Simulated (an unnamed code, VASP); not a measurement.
**Cu8O: VASP beside the unnamed code**

Contents of INCAR:

```
SYSTEM = Cu8O
PREC = Accurate ; ENCUT = 520
EDIFF = 1E-6 ; ISMEAR = 0
SIGMA = 0.1 ; LREAL = .False.
LASPH = .True. ; NELM = 80
ALGO = Fast ; ISIF = 2
LWAVE = .False. ; LCHARG = .True.
GGA = PS ; LELF = .True.
LVHAR = .True. ; NBANDS = 57
```

Contents of KPOINTS:

```
Automatic mesh
0
Gamma
  8 8 8
  0 0 0
```

The input POSCAR:

```
Cu8O
1.0
    3.0608156314     -3.0779766365      0.0000000000
    3.0608156314      3.0779766365      0.0000000000
    0.0000000000      0.0000000000      5.3999165316
Cu O
8 1
Direct
    0.7889028383      0.7889028383      0.5000000000
    0.2110971617      0.2110971617      0.5000000000
    0.8118603064      0.8118603064      0.0000000000
    0.1881396936      0.1881396936      0.0000000000
    0.2770175406      0.7229824594      0.2733591502
    0.2770175406      0.7229824594      0.7266408498
    0.7229824594      0.2770175406      0.7266408498
    0.7229824594      0.2770175406      0.2733591502
    0.5000000000      0.5000000000      0.0000000000
```

Input for the unnamed code:

```yaml
crystal:
  lattice:
    - [3.0608156314, -3.0779766365, 0.0]
    - [3.0608156314, 3.0779766365, 0.0]
    - [0.0, 0.0, 5.3999165316]
  atoms:
    - { symbol: Cu, position: [0.7889028383, 0.7889028383, 0.5] }
    - { symbol: Cu, position: [0.2110971617, 0.2110971617, 0.5] }
    - { symbol: Cu, position: [0.8118603064, 0.8118603064, 0.0] }
    - { symbol: Cu, position: [0.1881396936, 0.1881396936, 0.0] }
    - { symbol: Cu, position: [0.2770175406, 0.7229824594, 0.2733591502] }
    - { symbol: Cu, position: [0.2770175406, 0.7229824594, 0.7266408498] }
    - { symbol: Cu, position: [0.7229824594, 0.2770175406, 0.7266408498] }
    - { symbol: Cu, position: [0.7229824594, 0.2770175406, 0.2733591502] }
    - { symbol: O, position: [0.5, 0.5, 0.0] }
basis:
  ecutwfc: "40.4 Ry"
kpoints:
  mp_grid: { grid: [8, 8, 8] }
hamiltonian:
  xc: pbesol
scf:
  occupations: { method: gaussian, width: 0.1 }
output:
  forces: true
  eigenvalues: true
  stress: true
```

Alike in both runs: task single point; functional PBEsol; k mesh 8 × 8 × 8; occupations gaussian, width 0.1 eV; no spin polarisation.

```csv
,VASP,unnamed code
version,VASP 6.6.1,unnamed code
potentials or method,"VASP PAW PBE potentials, release 64 (Cu, O)","scalar-relativistic, plane waves, PAW"
plane-wave cutoff (eV),520,550
valence electrons in the cell,94,158
```

The unnamed code gave:

```
gap on the k mesh at the Fermi level (eV)                     : none
pressure (GPa)                                                : -0.1
traceless stress, the component that is largest in VASP (GPa) : 0.01
rms of the force components (eV/Å)                            : 0.001
```

Problem. What did VASP give for the same quantities?

Solution. gap on the k mesh at the Fermi level (eV): none; pressure (GPa): 0.5; traceless stress, the component that is largest in VASP (GPa): 0.11; rms of the force components (eV/Å): 0.012.

VASP's potentials were made for PBE, not for PBEsol. Atom by atom the forces differ by 0.011 eV/Å (rms over components). A gap of «none» marks a metal or a gap that the smearing closes. VASP's potentials hold 94 valence electrons a cell and the unnamed code's 158, so a difference there can come from the potentials and not from the codes.

Cost of the runs:

|  | VASP | unnamed code |
| --- | --- | --- |
| wall time | not given | 63 s |
| run on | 1 core | 2 threads |
| processor | virtual AMD Turin | Arm Neoverse V2 |
| launch command | `mpirun -np 1 vasp_std > vasp.out` | `dft run input.yaml --threads 2 --pin off --max-ram 5120MiB --backend cpu --events-out ev --progress --plain --runs-dir out` |

Each time is that of a single run on a host shared with other jobs, which can slow it. A run may also have computed things that aren't shown. The unnamed code was a development build. These times show the scale of the cost.
